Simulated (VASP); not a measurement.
A run of VASP 6.6.1 is set up as follows.

File INCAR:

```
SYSTEM = CuB16As16
  ALGO = Normal
  EDIFF = 1E-6
  ENCUT = 520
  GGA = PE
  GGA_COMPAT = .FALSE.
  ISIF = 2
  ISMEAR = -1
  ISPIN = 2
  LASPH = .TRUE.
  LCHARG = .TRUE.
  LELF = .TRUE.
  LMAXMIX = 4
  LORBIT = 11
  LREAL = Auto
  LVHAR = .TRUE.
  LWAVE = .FALSE.
  MAGMOM = 0.01 0.04 0.01 0.04 0.01 0.01 0 0.01 0 0.04 0.01 0.04 0.01 0.01 0.01 0 0 0 0 0 0 0 0 0.01 0 0 0.01 0 0.01 0 0 0 0.05
  NBANDS = 96
  NELM = 200
  NUPDOWN = 1.0
  PREC = Accurate
  SIGMA = 0.01
```

The input KPOINTS:

```
k-points
0
G
  1 1 1
  0 0 0
```

File POSCAR:

```
CuB16As16
1.0
   -4.8093418000      4.8093418000     -4.8093418000
    4.8093418000      4.8093418000      4.8093418000
    4.8093418000     -4.8093418000     -4.8093418000
B As Cu
16 16 1
Direct
    0.0013420755     -0.0015379443      0.7468348371
    0.0200395405      0.2680772242      0.5214711502
    0.0014113158      0.4984952411      0.2468669413
   -0.0173044469      0.7493802998      0.0027849965
    0.2525520228      0.0006312714      0.4979280117
    0.2503453799      0.2495757320      0.2468665255
    0.2498145380      0.4977762238      0.0004298925
    0.2402726918      0.7495017302      0.7426239699
    0.5013600822      0.0012271950      0.2521355417
    0.5013755728      0.2306748088      0.0027888432
    0.5013660081      0.4885194477      0.7428597610
    0.5013779640      0.7493950628      0.5074937697
    0.7625615214      0.0106401254      0.0037678753
    0.7502516249      0.2494776936      0.7467766171
    0.7524667929      0.5006465750      0.4979322742
    0.7530345421      0.7494305146      0.2520482117
    0.0010664661      0.0028897925     -0.0028024625
    0.0040258108      0.2521997917      0.7587814823
    0.0017521109      0.5032493220      0.4975523886
   -0.0012207492      0.7495672277      0.2561485649
    0.2478638553     -0.0043686851      0.7436513454
    0.2552856609      0.2499566573      0.4976184059
    0.2532844515      0.5014405506      0.2526486057
    0.2205493068      0.7495407168     -0.0120067366
    0.5013957419     -0.0025520124      0.5007238205
    0.5014063463      0.2468698523      0.2561608327
    0.5013712063      0.4685986344     -0.0117934017
    0.5014032274      0.7496129720      0.7633012276
    0.7822362511      0.0303719316      0.2688335647
    0.7548798050      0.2491358589     -0.0028347954
    0.7474483307      0.4960315983      0.7437005205
    0.7494729320      0.7495408207      0.5007357764
    0.5013957419      0.7495229389      0.0639552173
```

Potentials or basis: VASP PAW PBE potentials, release 64 (B, As, Cu).

Run with:

```sh
$ cat potpaw_PBE.64/B/POTCAR potpaw_PBE.64/As/POTCAR potpaw_PBE.64/Cu/POTCAR > POTCAR
$ mpirun -np 1 vasp_gam > vasp.out
```

(1) Estimate the pressure.

(2) What does it give for the largest force?

Answers

(1) 6.0 GPa.

(2) 0.064 eV/Å.

Caveat: the k points lie up to 0.92 Å⁻¹ apart, too coarse for converged energies, forces and pressures; the total moment is fixed, so each spin has its own Fermi level and the state may be an excited one.

Cost: the PBE single point behind this (33 atoms in its input) took 5.9 min (wall time) on one MPI rank of Intel Xeon (Emerald Rapids). The host was shared with other jobs, which can slow a run.
